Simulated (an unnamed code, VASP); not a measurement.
RuIF in VASP and in the unnamed code

```
Ru F I
1.0
     3.72039    0.00000    0.00000
    -1.86019    3.22195    0.00000
     0.00000    0.00000   29.57679
Ru F I
1 1 1
Cartesian
  0.0000 0.0000 9.1203
  0.0000 2.1480 10.0824
  1.8602 1.0740 7.7973
```

Alike in both runs: task single point; functional r2SCAN; k mesh 12 × 12 × 1; no spin polarisation.

|  | VASP | unnamed code |
| --- | --- | --- |
| version | VASP 6.6.1 | unnamed code |
| potentials or method | VASP PAW PBE potentials, release 64 (Ru_pv, F, I) | plane waves, PAW |
| plane-wave cutoff (eV) | 520 | 500 |
| occupations | gaussian, width 0.01 eV | fixed |
| valence electrons in the cell | 28 | 40 |

```tsv
	VASP	unnamed code	unnamed code less VASP
gap on the k mesh at the Fermi level (eV)	1.33	1.34	+0.006
rms of the force components (eV/Å)	0.015	0.002	-0.0131
```

VASP's potentials were made for PBE, not for r2SCAN. Atom by atom the forces differ by 0.016 eV/Å (rms over components). VASP's potentials hold 28 valence electrons a cell and the unnamed code's 40, so a difference there can come from the potentials and not from the codes.

Neither program's run includes spin-orbit coupling.

Time and hardware:

|  | VASP | unnamed code |
| --- | --- | --- |
| wall time | not given | 13 s |
| run on | 1 core | 4 threads |
| processor | Intel Xeon 6975P-C (Granite Rapids) | Arm Neoverse V2 |
| launch command | `mpirun -np 1 vasp_std > vasp.out` | `dft run input.yaml --threads 4 --pin off --max-ram 5529MiB --backend cpu --events-out ev --progress --plain --runs-dir out` |

Each time is that of a single run on a shared host, so it is rough. A time includes anything else that the run computed. The unnamed code was a development build.
